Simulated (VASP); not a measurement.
Set up this calculation in VASP 6.6.1, as the native input.

| Property | Result |
| --- | --- |
| Task | single point |
| Functional | revPBE |
| Potentials or basis | VASP PAW PBE potentials, release 64 (Zr_sv) |
| Cutoff | 520 eV |
| k mesh | 13 × 13 × 4 |
| Occupations | fermi-dirac, width 0.1 eV |
| Spin | no spin polarisation |
| Dipole correction | no |
| Further INCAR settings | ALGO = Normal; EDIFF = 1e-07; NBANDS = 32 |

The structure of Zr lies in POSCAR:

```
Zr
1.0
    3.1981303779      0.0000000000      0.0000000000
   -1.5990651890      2.7696621519      0.0000000000
    0.0000000000      0.0000000000     10.3399535889
Zr
4
Direct
    1.0000000000      1.0000000000      0.0000000000
    0.0000000000      0.0000000000      0.5000000000
    0.3333333333      0.6666666667      0.2500000000
    0.6666666667      0.3333333333      0.7500000000
```

One way to write it, as run:

INCAR

```
SYSTEM = Zr
  ALGO = Normal
  EDIFF = 1E-7
  ENCUT = 520
  GGA = RE
  ISIF = 2
  ISMEAR = -1
  LASPH = .True.
  LCHARG = .True.
  LELF = .True.
  LREAL = .False.
  LVHAR = .True.
  LWAVE = .False.
  NBANDS = 32
  NELM = 80
  PREC = Accurate
  SIGMA = 0.1
```

KPOINTS

```
k-points
0
Gamma
  13 13 4
  0 0 0
```

Potentials or basis: VASP PAW PBE potentials, release 64 (Zr_sv).

Run with:

```sh
$ cat potpaw_PBE.64/Zr_sv/POTCAR > POTCAR
$ mpirun -np 1 vasp_std > vasp.out
```

Results of the run:

```yaml
Pressure: 3.8 GPa
Band_gap_on_the_k_mesh: zero (bands 24 and 25 overlap by 1.34 eV)
```

Caveat: the cell stands under pressure; the PAW data sets were made with another functional, which shifts forces and pressure a little.

Run time: 3.7 min on 1 thread of AMD EPYC 7R43 64-Core Processor (Zen 3) (shared host), peak memory 0.24 GiB.
